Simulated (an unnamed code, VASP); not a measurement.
# Hf4N2O in VASP and in the unnamed code

```
CELL_PARAMETERS angstrom
4.57428 0.00000 0.00000
0.00000 4.57428 0.00000
0.00000 0.00000 4.48561
ATOMIC_POSITIONS crystal
Hf 0.00000 0.00000 0.00000
Hf 0.50000 0.50000 0.00000
Hf 0.00000 0.50000 0.50000
Hf 0.50000 0.00000 0.50000
N 0.00000 0.50000 0.00000
N 0.50000 0.00000 0.00000
O 0.00000 0.00000 0.50000
```

Change from the starting cell: built by hand: vacancy-ordered rocksalt, tetragonal single cell (P4/mmm, No. 123).

Alike in both runs: functional PBE; k mesh 4 × 4 × 4; occupations gaussian, width 0.2 eV; no spin polarisation.

The unnamed code relaxed the structure, and its values are those at the end. VASP's run is a single point on that final structure, the one shown.

|  | VASP | unnamed code |
| --- | --- | --- |
| version | VASP 6.6.1 | unnamed code |
| potentials or method | VASP PAW PBE potentials, release 64 (Hf_pv, N, O) | scalar-relativistic, plane waves, PAW |
| plane-wave cutoff (eV) | 520 | 420 |
| valence electrons in the cell | 56 | 120 |

|  | VASP | unnamed code | unnamed code less VASP |
| --- | --- | --- | --- |
| gap on the k mesh at the Fermi level (eV) | none | none | - |
| pressure (GPa) | -2.1 | -0.1 | +1.94 |

A gap of «none» marks a metal or a gap that the smearing closes. The functional is the same, so the differences come from potentials, cutoffs and numerics. VASP's potentials hold 56 valence electrons a cell and the unnamed code's 120, so a difference there can come from the potentials and not from the codes.

Neither program's run includes spin-orbit coupling.

Cost of the runs:

- unnamed code: 62 s of wall time on 1 thread of an Arm Neoverse V1, started by `dft run input.yaml --threads 1 --pin off --max-ram 2560MiB --backend cpu --events-out ev --progress --plain --runs-dir out`.

Each time is that of a single run on a host shared with other jobs, which can slow it. The unnamed code's time covers its whole relaxation, of 6 steps. The unnamed code was a development build. These times show the scale of the cost.
